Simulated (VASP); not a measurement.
# Br (P6_3/mmc) in VASP: notebook

Runs on Br. Level: PBEsol. Tasks: single point, relaxation of shape and atoms at fixed volume.

Program: VASP 6.6.1. These are calculated values, not measurements. Logs are shortened: lines on timing, memory, paths and dates and some standing lists are left out, and cuts for length are marked.

**1. The cell of the first run**

It takes space group P6_3/mmc (No. 194, hexagonal). Conventional cell: a = 2.611 Å, b = 2.611 Å, c = 4.570 Å, α = 90.00°, β = 90.00°, γ = 120.00°. Br (site symmetry -6m2) has 12 Br at 2.61 to 2.74 Å within 3.4 Å.

**2. Single point, PBEsol**

The input, INCAR:

```
SYSTEM = Br
PREC = Accurate
ENCUT = 500
EDIFF = 1E-6
ISMEAR = -1
SIGMA = 0.1
LREAL = .FALSE.
LASPH = .TRUE.
NELM = 120
ALGO = Normal
ISIF = 2
LWAVE = .FALSE.
LCHARG = .TRUE.
GGA = PS
LELF = .TRUE.
LVHAR = .TRUE.
NBANDS = 14
GGA_COMPAT = .FALSE.
```

The input, KPOINTS:

```
regular mesh
0
G
  14 14 8
  0 0 0
```

The input, POSCAR:

```
Br
1.0
    2.6107843330      0.0000000000      0.0000000000
   -1.3053921665      2.2610055562      0.0000000000
    0.0000000000      0.0000000000      4.5697120897
Br
2
Direct
    0.3333333333      0.6666666667      0.2500000000
    0.6666666667      0.3333333333      0.7500000000
```

Potentials or basis: VASP PAW PBE potentials, release 64 (Br).

On the command line:

```
> cat potpaw_PBE.64/Br/POTCAR > POTCAR
> mpirun -np 1 vasp_std > vasp.out
```

OUTCAR:

```text
SYSTEM = Br
   PREC = Accurate
   ENCUT = 500
   EDIFF = 1E-6
   ISMEAR = -1
   LREAL = .FALSE.
   LASPH = .TRUE.
   NELM = 120
   ISIF = 2
   GGA = PS

 ion  position               nearest neighbor table
   1  0.333  0.667  0.250-   2 2.74   2 2.74   2 2.74   2 2.74   2 2.74   2 2.74
   2  0.667  0.333  0.750-   1 2.74   1 2.74   1 2.74   1 2.74   1 2.74   1 2.74

  LATTYP: Found a hexagonal cell.
 ALAT       =     2.6107843330
 C/A-ratio  =     1.7503215535

  Lattice vectors:

 A1 = (   2.6107843330,   0.0000000000,   0.0000000000)
 A2 = (  -1.3053921665,   2.2610055562,   0.0000000000)
 A3 = (   0.0000000000,   0.0000000000,   4.5697120897)

Analysis of symmetry for initial positions (statically):
=====================================================================
 Subroutine PRICEL returns:
 Original cell was already a primitive cell.

 Routine SETGRP: Setting up the symmetry group for a
 hexagonal supercell.

 Subroutine GETGRP returns: Found 24 space group operations
 (whereof 12 operations were pure point group operations)
 out of a pool of 24 trial point group operations.

The static configuration has the point symmetry D_3d.
 The point group associated with its full space group is D_6h.

Analysis of symmetry for dynamics (positions and initial velocities):
=====================================================================
 Subroutine PRICEL returns:
 Original cell was already a primitive cell.

 Routine SETGRP: Setting up the symmetry group for a
 hexagonal supercell.

 Subroutine GETGRP returns: Found 24 space group operations
 (whereof 12 operations were pure point group operations)
 out of a pool of 24 trial point group operations.

The dynamic configuration has the point symmetry D_3d.
 The point group associated with its full space group is D_6h.

 Subroutine INISYM returns: Found 24 space group operations
 (whereof 12 operations are pure point group operations),
 and found     1 'primitive' translations

----------------------------------------------------------------------------------------

                                     Primitive cell

  volume of cell :      26.9750

  direct lattice vectors                    reciprocal lattice vectors
     2.610784333  0.000000000  0.000000000     0.383026659  0.221140545  0.000000000
    -1.305392166  2.261005556  0.000000000     0.000000000  0.442281089  0.000000000
     0.000000000  0.000000000  4.569712090     0.000000000  0.000000000  0.218832167

  length of vectors
     2.610784333  2.610784333  4.569712090     0.442281089  0.442281089  0.218832167

  position of ions in fractional coordinates (direct lattice)
     0.333333333  0.666666667  0.250000000
     0.666666667  0.333333333  0.750000000

  ion indices of the primitive-cell ions
   primitive index   ion index
                 1           1
                 2           2

----------------------------------------------------------------------------------------

 KPOINTS: regular mesh

Automatic generation of k-mesh.
 Grid dimensions read from file:
 generate k-points for:   14   14    8

 Generating k-lattice:

  Cartesian coordinates                     Fractional coordinates (reciprocal lattice)
     0.027359047  0.015795753  0.000000000     0.071428571 -0.000000000  0.000000000
     0.000000000  0.031591506  0.000000000     0.000000000  0.071428571  0.000000000
     0.000000000  0.000000000  0.027354021     0.000000000  0.000000000  0.125000000

  Length of vectors
     0.031591506  0.031591506  0.027354021

  Shift w.r.t. Gamma in fractional coordinates (k-lattice)
     0.000000000  0.000000000  0.000000000

 Subroutine IBZKPT returns following result:
 ===========================================

 Found    120 irreducible k-points:

 Following reciprocal coordinates:
            Coordinates               Weight
  0.000000  0.000000  0.000000      1.000000
  0.071429  0.000000  0.000000      6.000000
  0.142857  0.000000  0.000000      6.000000
  0.214286  0.000000  0.000000      6.000000
  0.285714  0.000000  0.000000      6.000000
  0.357143  0.000000  0.000000      6.000000
[... 16 lines left out ...]
  0.285714  0.285714  0.000000      6.000000
  0.357143  0.285714  0.000000      6.000000
 [... further k-points ...]
   k-points           NKPTS =    120   k-points in BZ     NKDIM =    120   number of bands    NBANDS=     14
   number of dos      NEDOS =    301   number of ions     NIONS =      2
   total plane-waves  NPLWV =  14400
   dimension x,y,z NGX =    20 NGY =   20 NGZ =   36
   dimension x,y,z NGXF=    40 NGYF=   40 NGZF=   72
   ions per type =               2
   NGX,Y,Z   is equivalent  to a cutoff of  12.74, 12.74, 13.10 a.u.
   NGXF,Y,Z  is equivalent  to a cutoff of  25.47, 25.47, 26.19 a.u.
 SYSTEM =  Br
   PREC   = accura    normal or accurate (medium, high low for compatibility)
   ISTART =      0    job   : 0-new  1-cont  2-samecut
   ICHARG =      2    charge: 1-file 2-atom 10-const
   ISPIN  =      1    spin polarized calculation?
   LNONCOLLINEAR =      F non collinear calculations
   LSORBIT =      F    spin-orbit coupling
   LASPH  =      T    aspherical Exc in radial PAW
   ENCUT  =  500.0 eV  36.75 Ry    6.06 a.u.   4.76  4.76  8.33*2*pi/ulx,y,z
   NELM   =    120;   NELMIN=  2; NELMDL= -5     # of ELM steps
   EDIFF  = 0.1E-05   stopping-criterion for ELM
   LREAL  =      F    real-space projection
   EDIFFG = 0.1E-04   stopping-criterion for IOM
   NSW    =      0    number of steps for IOM
   IBRION =     -1    ionic relax: 0-MD 1-quasi-New 2-CG
   NFREE  =      0    steps in history (QN), initial steepest desc. (CG)
   ISIF   =      2    stress and relaxation
   ISYM   =      2    0-nonsym 1-usesym 2-fastsym
   POTIM  = 0.5000    time-step for ionic-motion
   TEBEG  =    0.0;   TEEND  =   0.0 temperature during run
   PSTRESS=    0.0 pullay stress
   NELECT =      14.0000    total number of electrons
   NUPDOWN=      -1.0000    fix difference up-down
   EMIN   =  10.00;   EMAX   =-10.00  energy-range for DOS
   EFERMI =   0.00;   METHOD = LEGACY
   ISMEAR =    -1;   SIGMA  =   0.10  broadening in eV -4-tet -1-fermi 0-gaus
   EFERMI_NEDOS =   21; number of points for ismear=-14 and -15
   IALGO  =     38    algorithm
   IMIX   =      4    mixing-type and parameters
     AMIX     =   0.40;   BMIX     =  1.00
     AMIX_MAG =   1.60;   BMIX_MAG =  1.00
  volume/ion in A,a.u.               =      13.49        91.02
  Fermi-wavevector in a.u.,A,eV,Ry     =   1.315620  2.486161 23.549713  1.730855
  Thomas-Fermi vector in A             =   2.445789
   LORBIT       =      0    0 simple, 1 ext, 2 COOP (PROOUT), +10 PAW based schemes
   GGA     = PS    functional components
   LHFCALC =     F    Hartree Fock is set to
   AEXX    =    0.0000 exact exchange contribution
   IVDW    =     0    specifies the selected vdW correction
   LEPSILON=     F    determine dielectric tensor
   LRPA    =     F    only Hartree local field effects (RPA)
 non-spin polarized calculation
  energy-cutoff  :      500.00
  volume of cell :       26.98
 maximum number of plane-waves:       713
 NGX is ok and might be reduce to    20

 number of electron      14.0000000 magnetization

 Free energy of the ion-electron system (eV)
  ---------------------------------------------------
  ext. energy  EPLUGINS =         0.00000000
  ---------------------------------------------------
  free energy    TOTEN  =         1.07994524 eV

  energy without entropy =        1.11602457  energy(sigma->0) =        1.09798490

 E-fermi :  11.1538     XC(G=0): -12.8012

 val. band max:       11.1500074372   @ k =   0.2143   0.0000   0.2500
 cond. band min:      11.2076708656   @ k =   0.0714   0.0714   0.3750
 fundamental gap:      0.0576634283
 Fermi energy:        11.1538390603

 k-point     1 :       0.0000    0.0000    0.0000
  band No.  band energies     occupation
      1     -11.0530      2.00000
      2      -6.7805      2.00000
      3      -0.2216      2.00000
      4      13.1533      0.00000
      5      13.2383      0.00000
      6      13.2383      0.00000
      7      14.7660      0.00000
      8      14.7660      0.00000
      9      21.4927      0.00000
     10      21.6386      0.00000
     11      23.9586      0.00000
     12      23.9586      0.00000
     13      25.5453      0.00000
     14      25.8655      0.00000

 k-point     2 :       0.0714    0.0000    0.0000
  band No.  band energies     occupation
      1     -10.9148      2.00000
      2      -6.6545      2.00000
      3      -0.0825      2.00000
      4      12.0728      0.00020
      5      12.8188      0.00000
      6      13.1369      0.00000
      7      14.0748      0.00000
      8      14.7209      0.00000
      9      21.5940      0.00000
     10      22.0574      0.00000
     11      23.2878      0.00000
     12      24.3208      0.00000
     13      25.3885      0.00000
     14      26.4271      0.00000

 k-point     3 :       0.1429    0.0000    0.0000
  band No.  band energies     occupation
      1     -10.5022      2.00000
      2      -6.2822      2.00000
      3       0.3326      2.00000
      4       9.6513      2.00000
      5      11.9416      0.00076
      6      12.3156      0.00002
      7      13.0312      0.00000
      8      14.3968      0.00000
      9      20.2615      0.00000
     10      22.5074      0.00000
     11      23.7378      0.00000
     12      23.8879      0.00000
     13      25.2867      0.00000
     14      25.5120      0.00000

 k-point     4 :       0.2143    0.0000    0.0000
  band No.  band energies     occupation
      1      -9.8217      2.00000
      2      -5.6844      2.00000
      3       1.0162      2.00000
      4       6.9770      2.00000
      5      10.0900      1.99995
      6      11.0081      1.62227
      7      12.6578      0.00000
      8      13.8252      0.00000
      9      18.6979      0.00000
     10      21.4962      0.00000
     11      22.9857      0.00000
     12      23.2034      0.00000
     13      25.3450      0.00000
     14      26.7985      0.00000

 k-point     5 :       0.2857    0.0000    0.0000
  band No.  band energies     occupation
      1      -8.8887      2.00000
      2      -4.9179      2.00000
      3       1.9519      2.00000
      4       4.4430      2.00000
      5       7.7641      2.00000
      6      10.1927      1.99987
      7      11.7843      0.00365
      8      13.2110      0.00000
      9      17.4657      0.00000
     10      20.0330      0.00000
     11      22.1143      0.00000
[... 276 lines left out ...]
 k-point    22 :       0.3571    0.2143    0.0000
  band No.  band energies     occupation
      1      -5.1804      2.00000
      2      -3.5997      2.00000
      3       1.8046      2.00000
      4       3.5624      2.00000
      5       4.9766      2.00000
      6       5.7263      2.00000
      7       7.8170      2.00000
      8       8.2928      2.00000
      9      15.6284      0.00000
     10      22.6753      0.00000
     11      24.1173      0.00000
     12      26.6450      0.00000
     13      26.7874      0.00000
     14      28.0592      0.00000

 k-point    23 :       0.2857    0.2857    0.0000
  band No.  band energies     occupation
      1      -5.1689      2.00000
      2      -3.4282      2.00000
      3       2.2999      2.00000
      4       3.0815      2.00000
      5       5.2944      2.00000
      6       5.7710      2.00000
      7       6.6009      2.00000
      8       8.4799      2.00000
      9      15.0800      0.00000
     10      24.2075      0.00000
     11      25.4212      0.00000
     12      26.0917      0.00000
     13      27.0488      0.00000
     14      28.0338      0.00000

 k-point    24 :       0.3571    0.2857    0.0000
  band No.  band energies     occupation
      1      -4.3966      2.00000
      2      -3.7569      2.00000
      3       1.8622      2.00000
      4       3.9807      2.00000
      5       4.1347      2.00000
      6       6.0929      2.00000
      7       6.6525      2.00000
      8       7.6817      2.00000
      9      14.6570      0.00000
     10      25.0627      0.00000
     11      25.7222      0.00000
     12      26.1814      0.00000
     13      27.5866      0.00000
     14      28.4537      0.00000

 [... further k-points ...]

------------------------ aborting loop because EDIFF is reached ----------------------------------------

  FORCE on cell =-STRESS in cart. coord.  units (eV):
  Direction    XX          YY          ZZ          XY          YZ          ZX
  --------------------------------------------------------------------------------------
  -------------------------------------------------------------------------------------
  Total       16.0764358     16.0764358     16.0383369      0.0000000      0.0000000      0.0000000
  in kB      954.8582081    954.8582081    952.5953324      0.0000000      0.0000000      0.0000000
  external PRESSURE =     954.1039162 kB  Pullay stress =       0.0000000 kB

 VOLUME and BASIS-vectors are now :
 -----------------------------------------------------------------------------
  energy-cutoff  :      500.00
  volume of cell :       26.98
      direct lattice vectors                 reciprocal lattice vectors
     2.610784333  0.000000000  0.000000000     0.383026659  0.221140545  0.000000000
    -1.305392166  2.261005556  0.000000000     0.000000000  0.442281089  0.000000000
     0.000000000  0.000000000  4.569712090     0.000000000  0.000000000  0.218832167

 POSITION                                       TOTAL-FORCE (eV/Angst)
 -----------------------------------------------------------------------------------
     -0.00000      1.50734      1.14243         0.000000      0.000000      0.000000
      1.30539      0.75367      3.42728        -0.000000     -0.000000      0.000000
 -----------------------------------------------------------------------------------
    total drift:                               -0.000000      0.000000      0.000000

  FREE ENERGIE OF THE ION-ELECTRON SYSTEM (eV)
  ---------------------------------------------------
  free  energy   TOTEN  =         1.0799452396 eV

  energy  without entropy=        1.1160245689  energy(sigma->0) =        1.09798490
```

Wall time 21 s (1 thread of Intel Xeon 8481C, shared host); peak memory 0.16 GiB.

What came out:

* Free energy: 1.0799 eV
* Pressure: 95.4 GPa
* Band gap on the k mesh: zero (bands 7 and 8 overlap by 7.08 eV)

Stress tensor (GPa, compression positive):
```
95.49  0.00  0.00
 0.00 95.49  0.00
 0.00  0.00 95.26
```

Caveat: the cell stands under pressure; the PAW data sets were made with another functional, which shifts forces and pressure a little.

**3. Relaxation of shape and atoms at fixed volume, PBEsol**

The input, INCAR:

```
SYSTEM = Br
ALGO = Normal
EDIFF = 1E-7
EDIFFG = -0.005
ENCUT = 500
GGA = PS
GGA_COMPAT = .FALSE.
IBRION = 2
ISIF = 4
ISMEAR = -1
LASPH = .TRUE.
LCHARG = .FALSE.
LREAL = .FALSE.
LWAVE = .FALSE.
NELM = 120
NELMIN = 4
NSW = 50
PREC = Accurate
SIGMA = 0.1
```

The input, KPOINTS:

```
k-points
0
G
  14 14 8
  0 0 0
```

The input, POSCAR:

```
Br
1.0
    3.0089818400      0.0000000000      0.0000000000
   -1.5044909200      2.6058547129      0.0000000000
    0.0000000000      0.0000000000      3.4402634471
Br
2
Direct
    0.3333333333      0.6666666667      0.2500000000
    0.6666666667      0.3333333333      0.7500000000
```

Potentials or basis: VASP PAW PBE potentials, release 64 (Br).

On the command line:

```
> cat potpaw_PBE.64/Br/POTCAR > POTCAR
> mpirun -np 1 vasp_std > vasp.out
```

Run time: 4.3 min. Hardware: 1 thread of Intel Xeon 8481C, shared host; peak memory 0.17 GiB.

The run converged. Its results:

```
Free energy               : 1.0824 eV
Energy gained by relaxing : 608.5 meV/atom
Ionic steps               : 22
Pressure after relaxing   : 95.4 GPa
Band gap on the k mesh    : zero (bands 7 and 8 overlap by 7.08 eV)
```

Step by step:
```tsv
step	energy change (eV)	largest force (eV/Å)	pressure (GPa)	volume (Å³)
1	0.0000	0.0000	121.47	26.98
2	-1.1409	0.0000	99.38	26.98
3	-1.1669	0.0000	97.70	26.98
4	-1.1803	0.0000	95.70	26.98
5	-1.1806	0.0000	95.63	26.98
6	-1.1825	0.0000	95.53	26.98
7	-1.1826	0.0000	95.53	26.98
8	-1.1828	0.0000	95.52	26.98
9	-1.1829	0.0000	95.52	26.98
10	-1.1829	0.0000	95.52	26.98
11	-1.1829	0.0000	95.52	26.98
12	-1.1830	0.0000	95.52	26.98
13	-1.1831	0.0000	95.52	26.98
14	-1.1833	0.0000	95.51	26.98
15	-1.1839	0.0000	95.50	26.98
16	-1.1852	0.0000	95.47	26.98
17	-1.1889	0.0000	95.42	26.98
18	-1.1986	0.0000	95.29	26.98
19	-1.2152	0.0000	95.23	26.98
20	-1.1884	0.0000	96.62	26.98
21	-1.2170	0.0000	95.33	26.98
22	-1.2171	0.0000	95.37	26.98
```

Final structure:
```
Br
1.0
     2.61195    0.00000    0.00000
    -1.30597    2.26201    0.00000
     0.00000    0.00000    4.56564
Br
2
Direct
  0.33333 0.66667 0.25000
  0.66667 0.33333 0.75000
```

Levels at points of the mesh, in eV from the Fermi level:
| k point | band 4 | band 5 | band 6 | band 7 | band 8 | band 9 | band 10 | band 11 |
| --- | --- | --- | --- | --- | --- | --- | --- | --- |
| (0.00, 0.00, 0.00) | 2.02 | 2.06 | 2.06 | 3.60 | 3.60 | 10.31 | 10.52 | 12.79 |
| (0.50, 0.00, 0.00) | -8.42 | -6.08 | -3.14 | -2.11 | 1.10 | 4.76 | 7.94 | 9.79 |
| (0.00, 0.00, 0.50) | -5.49 | 2.82 | 2.82 | 2.82 | 2.82 | 11.47 | 11.47 | 12.70 |
| (0.50, 0.00, 0.50) | -10.74 | -1.58 | -1.58 | -0.80 | -0.80 | 6.20 | 6.20 | 6.80 |

Caveat: a cell axis changed by over 15 % at a fixed basis, so the end point is rough; the PAW data sets were made with another functional, which shifts forces and pressure a little.

The gap in the log of VASP goes by the Fermi energy; the results here count the filled bands.